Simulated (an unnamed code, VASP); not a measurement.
## Two plane-wave programs on Zr27H2SO54

```
Zr O S H
1.0
    10.79752    0.00000    0.00000
     5.39876    9.35093    0.00000
     0.00000    0.00000   22.84678
Zr O S H
27 54 1 2
Direct
  0.11111 0.11111 0.14158
  0.44444 0.11111 0.14158
  0.77778 0.11111 0.14158
  0.11111 0.44444 0.14158
  0.44444 0.44444 0.14158
  0.77778 0.44444 0.14158
  0.11111 0.77778 0.14158
  0.44444 0.77778 0.14158
  0.77778 0.77778 0.14158
  0.88749 0.22317 0.26849
  0.22218 0.22219 0.26841
  0.55595 0.22285 0.26826
  0.88874 0.55540 0.26809
  0.22268 0.55532 0.26811
  0.55664 0.55357 0.26892
  0.88853 0.88961 0.26815
  0.22260 0.88894 0.26827
  0.55536 0.88872 0.26828
  0.00140 0.99877 0.39633
  0.33380 0.99981 0.39338
  0.66714 0.99771 0.39633
  0.99981 0.33568 0.39661
  0.33052 0.33537 0.39649
  0.66756 0.32779 0.39691
  0.99967 0.66815 0.39255
  0.33334 0.66584 0.39664
  0.66857 0.66503 0.39675
  0.10605 0.11327 0.43026
  0.44691 0.11289 0.43025
  0.78422 0.09756 0.43109
  0.11361 0.43985 0.43072
  0.42503 0.45258 0.43186
  0.79035 0.45465 0.43262
  0.11321 0.78061 0.43061
  0.44668 0.77298 0.42976
  0.77319 0.78070 0.43070
  0.88889 0.22222 0.17374
  0.22222 0.22222 0.17374
  0.55556 0.22222 0.17374
  0.88889 0.55556 0.17374
  0.22222 0.55556 0.17374
  0.55556 0.55556 0.17374
  0.88889 0.88889 0.17374
  0.22222 0.88889 0.17374
  0.55556 0.88889 0.17374
  0.99822 0.00312 0.30216
  0.33354 0.99984 0.29982
  0.66562 0.00249 0.30201
  0.99863 0.33243 0.30195
  0.33541 0.33248 0.30192
  0.66668 0.33243 0.29789
  0.99975 0.66772 0.29748
  0.33707 0.66457 0.30243
  0.66524 0.66470 0.30228
  0.11103 0.11099 0.23582
  0.44456 0.11101 0.23577
  0.77865 0.10932 0.23529
  0.11213 0.44241 0.23619
  0.44262 0.44532 0.23541
  0.77865 0.44527 0.23548
  0.11274 0.77913 0.23626
  0.44457 0.77742 0.23581
  0.77516 0.77895 0.23620
  0.87900 0.22842 0.36527
  0.22404 0.21840 0.36296
  0.55910 0.22706 0.36499
  0.89299 0.55990 0.36160
  0.21445 0.55954 0.36180
  0.56211 0.54366 0.36609
  0.89202 0.88271 0.36220
  0.22366 0.89061 0.36291
  0.55250 0.89043 0.36293
  0.00000 0.00000 0.10942
  0.33333 0.00000 0.10942
  0.66667 0.00000 0.10942
  0.00000 0.33333 0.10942
  0.33333 0.33333 0.10942
  0.66667 0.33333 0.10942
  0.00000 0.66667 0.10942
  0.33333 0.66667 0.10942
  0.66667 0.66667 0.10942
  0.65281 0.36658 0.51998
  0.79097 0.27499 0.53414
  0.61196 0.27178 0.53638
```

Alike in both runs: task single point; functional PBE; dispersion D3(BJ); k mesh 1 × 1 × 1; occupations gaussian, width 0.03 eV; no spin polarisation.

|  | VASP | unnamed code |
| --- | --- | --- |
| version | VASP 6.6.1 | unnamed code |
| potentials or method | VASP PAW PBE potentials, release 64 (Zr_sv, O, S, H) | scalar-relativistic, plane waves, PAW |
| plane-wave cutoff (eV) | 520 | 420 |
| valence electrons in the cell | 656 | 656 |

The unnamed code gave:

```
gap on the k mesh at the Fermi level (eV) : 3.64
rms of the force components (eV/Å)        : 0.148
```

Question: What did VASP give for the same quantities?

Answer: gap on the k mesh at the Fermi level (eV): 3.64; rms of the force components (eV/Å): 0.147.

Atom by atom the forces differ by 0.013 eV/Å (rms over components).

The k mesh is coarse, so the values compare programs but aren't converged.

Cost of the runs:

- unnamed code: 6.8 s of wall time on 1 NVIDIA H100 GPU, with 4 threads of an AMD EPYC 7R13 (Zen 3).

Each run was timed once on a shared host, so it is rough. A run may also have computed things that aren't shown. The unnamed code was a development build. These times show the scale of the cost.
